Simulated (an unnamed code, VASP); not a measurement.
**Two plane-wave programs on AlGaN2**

```
Al Ga N
1.0
     3.10070    0.00000    0.00000
     0.00000    3.10070    0.00000
     0.00000    0.00000    4.77911
Al Ga N
1 1 2
Direct
  0.50000 0.50000 0.50000
  0.00000 0.00000 0.00000
  0.50000 0.00000 0.74125
  0.00000 0.50000 0.25875
```

Alike in both runs: functional LDA; k mesh 8 × 8 × 6; occupations gaussian, width 0.05 eV; no spin polarisation.

The unnamed code relaxed the structure, and its values are those at the end. VASP's run is a single point on that final structure, the one shown.

|  | VASP | unnamed code |
| --- | --- | --- |
| version | VASP 6.6.1 | unnamed code |
| potentials or method | VASP PAW LDA potentials, release 64 (Al, Ga_d, N), cutoff 520 eV | scalar-relativistic, plane waves, PAW |
| valence electrons in the cell | 26 | 26 |

|  | VASP | unnamed code | unnamed code less VASP |
| --- | --- | --- | --- |
| gap on the k mesh at the Fermi level (eV) | 2.31 | 2.30 | -0.008 |
| least direct gap on the mesh (eV) | 2.31 | 2.30 | -0.008 |
| pressure (GPa) | -13.3 | -13.9 | -0.64 |
| rms of the force components (eV/Å) | 0.012 | 0.000 | -0.0123 |

LDA's correlation is that of Perdew and Zunger in VASP and of Perdew and Wang (1992) in the unnamed code. The unnamed code's warnings: stress scf threshold loose.

Time and hardware:

- unnamed code: 15 s of wall time on 1 thread of an AMD EPYC 7R43 (Zen 3), started by `dft run input.yaml --threads 1 --pin off --max-ram 2048MiB --backend cpu --events-out ev --progress --plain --runs-dir out`.

Each time is that of a single run on a host shared with other jobs, which can slow it. The unnamed code's time covers its whole relaxation, of 4 steps. The unnamed code was a development build.
